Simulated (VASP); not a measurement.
# Fe: single point with PBEsol

Crystal: Fe.

```
Fe
1.0
     2.42602    0.00000    0.00000
    -1.21301    2.10099    0.00000
     0.00000    0.00000    3.82909
Fe
2
Cartesian
  0.0000 1.4007 0.9573
  1.2130 0.7003 2.8718
```

This isn't the form of Fe at room conditions, which is bcc.

* Program: VASP 6.6.1
* Task: single point
* Functional: PBEsol
* Potentials or basis: VASP PAW PBE potentials, release 64 (Fe)
* Cutoff: 520 eV
* k mesh: 17 × 17 × 10
* Occupations: fermi-dirac, width 0.08 eV
* Spin: no spin polarisation

```json
{
 "Pressure": "1.6 GPa",
 "Band gap on the k mesh": "zero (bands 8 and 9 overlap by 1.95 eV)"
}
```

Stress tensor (GPa, compression positive):
```
1.32 0.00 0.00
0.00 1.32 0.00
0.00 0.00 2.22
```

Levels at points of the mesh, in eV from the Fermi level:
| k point | band 5 | band 6 | band 7 | band 8 | band 9 | band 10 | band 11 | band 12 |
| --- | --- | --- | --- | --- | --- | --- | --- | --- |
| (0.00, 0.00, 0.00) | -1.62 | -1.27 | -1.27 | -0.91 | -0.91 | 0.54 | 0.76 | 0.76 |
| (0.00, 0.00, 0.50) | -1.90 | -1.90 | -1.90 | -1.90 | 0.35 | 0.35 | 0.35 | 0.35 |

It took 100 s on 1 thread of Intel Xeon 8259CL, on a shared host, peak memory 0.16 GiB.

Caveat: the PAW data sets were made with another functional, which shifts forces and pressure a little; the run has no spin polarisation. Spin polarisation is off, so any magnetic state and its effect on volume and gap are missing.
